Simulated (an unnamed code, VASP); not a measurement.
Two plane-wave programs on TiAl

The input INCAR:

```
SYSTEM = TiAl
PREC = Accurate
ENCUT = 500
EDIFF = 1E-6
ISMEAR = 0
SIGMA = 0.1
LREAL = .FALSE.
LASPH = .TRUE.
NELM = 120
ALGO = Normal
ISIF = 2
LWAVE = .FALSE.
LCHARG = .FALSE.
GGA = PE
NBANDS = 14
GGA_COMPAT = .FALSE.
```

File KPOINTS:

```
regular mesh
0
G
  6 6 4
  0 0 0
```

POSCAR

```
TiAl
1.0
    2.8105265725      0.0000000000      0.0000000000
    0.0000000000      2.8105265725      0.0000000000
    0.0000000000      0.0000000000      3.9591554152
Ti Al
1 1
Direct
    0.5000000000      0.5000000000      0.5000000000
    0.0000000000      0.0000000000      0.0000000000
```

Input for the unnamed code:

```yaml
crystal:
  lattice:
    - [2.8105265725, 0.0, 0.0]
    - [0.0, 2.8105265725, 0.0]
    - [0.0, 0.0, 3.9591554152]
  atoms:
    - { symbol: Ti, position: [0.5, 0.5, 0.5] }
    - { symbol: Al, position: [0.0, 0.0, 0.0] }
basis:
  ecutwfc: 420
kpoints:
  mp_grid: { grid: [6, 6, 4] }
hamiltonian:
  xc: pbe
scf:
  occupations: { method: gaussian, width: 0.1 }
output:
  forces: true
  stress: true
  eigenvalues: true
```

Alike in both runs: task single point; functional PBE; k mesh 6 × 6 × 4; occupations gaussian, width 0.1 eV; no spin polarisation.

```csv
,VASP,unnamed code
version,VASP 6.6.1,unnamed code
potentials or method,"VASP PAW PBE potentials, release 64 (Ti_sv, Al), cutoff 500 eV","scalar-relativistic, plane waves, PAW"
valence electrons in the cell,15,15
```

```tsv
	VASP	unnamed code	unnamed code less VASP
gap on the k mesh at the Fermi level (eV)	none	none	-
pressure (GPa)	4.8	4.8	+0.03
traceless stress, the component that is largest in VASP (GPa)	1.79	1.78	-0.015
```

A gap of «none» marks a metal or a gap that the smearing closes.

The k mesh is coarse, so the values compare programs but aren't converged.

How long it took:

|  | unnamed code | VASP |
| --- | --- | --- |
| wall time | 0.82 s | not given |
| run on | 1 thread | 1 core |
| processor | not recorded | AMD EPYC 7R13 |
| launch command | `dft run input.yaml --threads 1 --pin off --max-ram 1331MiB --backend cpu --events-out ev --progress --plain --runs-dir out` | `mpirun -np 1 vasp_std > vasp.out` |

Each time is that of a single run on a shared host, so it is rough. A time includes anything else that the run computed. The unnamed code was a development build.
